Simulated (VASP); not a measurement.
Set up this calculation in VASP 6.6.1, as the native input.

```
Task                   : single point
Functional             : r2SCAN
Potentials or basis    : VASP PAW PBE potentials, release 64 (S, Sr_sv, Te)
Cutoff                 : 520 eV
k mesh                 : 6 × 6 × 4
Occupations            : gaussian, width 0.01 eV
Spin                   : no spin polarisation
Dipole correction      : no
Further INCAR settings : ALGO = Normal; EDIFF = 1e-06; NBANDS = 24
```

Sr2TeS:

```
CELL_PARAMETERS angstrom
4.53336 0.00000 0.00000
0.00000 4.53336 0.00000
0.00000 0.00000 6.41372
ATOMIC_POSITIONS crystal
S 0.00000 0.00000 0.00000
Sr 0.00000 0.00000 0.50000
Sr 0.50000 0.50000 0.00000
Te 0.50000 0.50000 0.50000
```

The input as run:

POSCAR

```
Sr2TeS
1.0
    4.5333613597      0.0000000000      0.0000000000
    0.0000000000      4.5333613597      0.0000000000
    0.0000000000      0.0000000000      6.4137234993
S Sr Te
1 2 1
Direct
    0.0000000000      0.0000000000      0.0000000000
    0.0000000000      0.0000000000      0.5000000000
    0.5000000000      0.5000000000      0.0000000000
    0.5000000000      0.5000000000      0.5000000000
```

INCAR.step1

```
  PREC = Accurate
  ENCUT = 520
  ISMEAR = 0
  SIGMA = 0.01
  LREAL = F
  LASPH = T
  NELM = 60
  NBANDS = 24
  GGA = PE
  ALGO = Normal
  EDIFF = 1E-4
  LWAVE = T
  LCHARG = F
```

INCAR.step2

```
  PREC = Accurate
  ENCUT = 520
  EDIFF = 1E-6
  ISMEAR = 0
  SIGMA = 0.01
  LREAL = F
  LASPH = T
  NELM = 60
  ALGO = Normal
  ISIF = 2
  LWAVE = F
  LCHARG = T
  METAGGA = R2SCAN
  LMIXTAU = T
  LELF = T
  LVHAR = T
  NBANDS = 24
  ISTART = 1
```

KPOINTS

```
regular mesh
0
Gamma
  6 6 4
```

Potentials or basis: VASP PAW PBE potentials, release 64 (S, Sr_sv, Te).

Command:

```bash
$ cat potpaw_PBE.64/S/POTCAR potpaw_PBE.64/Sr_sv/POTCAR potpaw_PBE.64/Te/POTCAR > POTCAR
$ cp INCAR.step1 INCAR
$ mpirun -np 1 vasp_std > vasp.out
$ cp INCAR.step2 INCAR
$ mpirun -np 1 vasp_std > vasp.out
```

Results of the run:

```
Pressure               : 0.1 GPa
Band gap on the k mesh : 2.35 eV
```

Caveat: the PAW data sets were made with another functional, which shifts forces and pressure a little; spin-orbit coupling is left out, which moves the levels of the heavy elements.

Run time: 3.6 min on 1 thread of Intel(R) Xeon(R) Platinum 8259CL CPU @ 2.50GHz (Skylake/Cascade Lake) (shared host), peak memory 0.31 GiB.
